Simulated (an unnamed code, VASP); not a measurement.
# CdS in VASP and in the unnamed code

INCAR

```
PREC     = Accurate       # precision mode
ENCUT    = 500            # plane-wave cutoff, eV
EDIFF    = 1E-7           # SCF threshold, eV
ISMEAR   = 0              # smearing method
SIGMA    = 0.02           # smearing width, eV
LREAL    = False          # projectors in reciprocal space
LASPH    = True           # aspherical terms in the spheres
NELM     = 120            # most SCF steps
ALGO     = Normal         # electronic algorithm
ISIF     = 3              # what is computed and relaxed
LWAVE    = False          # write WAVECAR
LCHARG   = False          # write CHGCAR
GGA      = PE             # functional
IBRION   = 2              # ionic algorithm
NSW      = 80             # ionic steps
EDIFFG   = -0.01          # ionic threshold
GGA_COMPAT= False        
NELMIN   = 4
```

KPOINTS

```
Automatic mesh
0
Gamma
  8 8 8
```

The input POSCAR:

```
CdS
1.0
    0.0000000000      2.9593622266      2.9593622266
    2.9593622266      0.0000000000      2.9593622266
    2.9593622266      2.9593622266      0.0000000000
Cd S
1 1
Direct
    0.2500000000      0.2500000000      0.2500000000
    0.0000000000      0.0000000000      0.0000000000
```

Input for the unnamed code:

```yaml
crystal:
  lattice:
    - [0.0, 2.9593622266, 2.9593622266]
    - [2.9593622266, 0.0, 2.9593622266]
    - [2.9593622266, 2.9593622266, 0.0]
  atoms:
    - { symbol: Cd, position: [0.25, 0.25, 0.25] }
    - { symbol: S, position: [0.0, 0.0, 0.0] }
basis:
  ecutwfc: 420
kpoints:
  mp_grid: { grid: [8, 8, 8] }
hamiltonian:
  xc: pbe
scf:
  occupations: { method: gaussian, width: 0.02 }
output:
  forces: true
  stress: true
  eigenvalues: true
relax:
  adjacent_minimum: "off"
  f_tol: 0.01
  max_steps: 60
  cell: { stress_tol: 0.1 }
```

Alike in both runs: task relaxation of cell and atoms; functional PBE; k mesh 8 × 8 × 8; occupations gaussian, width 0.02 eV; no spin polarisation.

|  | VASP | unnamed code |
| --- | --- | --- |
| version | VASP 6.6.1 | unnamed code |
| potentials or method | VASP PAW PBE potentials, release 64 (Cd, S) | scalar-relativistic, plane waves, PAW |
| plane-wave cutoff (eV) | 500 | 420 |
| valence electrons in the cell | 18 | 26 |

```csv
,VASP,unnamed code,unnamed code less VASP
"gap on the k mesh at the Fermi level, each at its own relaxed structure (eV)",1.03,1.04,+0.010
relaxed volume (Å³/atom),26.16,26.02,-0.135
relaxed length of the cell vector where the two differ most in proportion (Å),4.198,4.191,-0.0072
```

VASP's potentials hold 18 valence electrons a cell and the unnamed code's 26, so a difference there can come from the potentials and not from the codes.

Run times:

|  | VASP | unnamed code |
| --- | --- | --- |
| wall time | not given | 3 s |
| run on | 1 core | 1 thread |
| processor | Intel Xeon 8259CL | not recorded |
| launch command | `mpirun -np 1 vasp_std > vasp.out` | `dft run input.yaml --threads 1 --pin off --max-ram 1331MiB --backend cpu --events-out ev --progress --plain --runs-dir out` |

Each run was timed once on a shared host, so it is rough. The unnamed code's time covers its whole relaxation, of 3 steps. The unnamed code was a development build. These times show the scale of the cost.
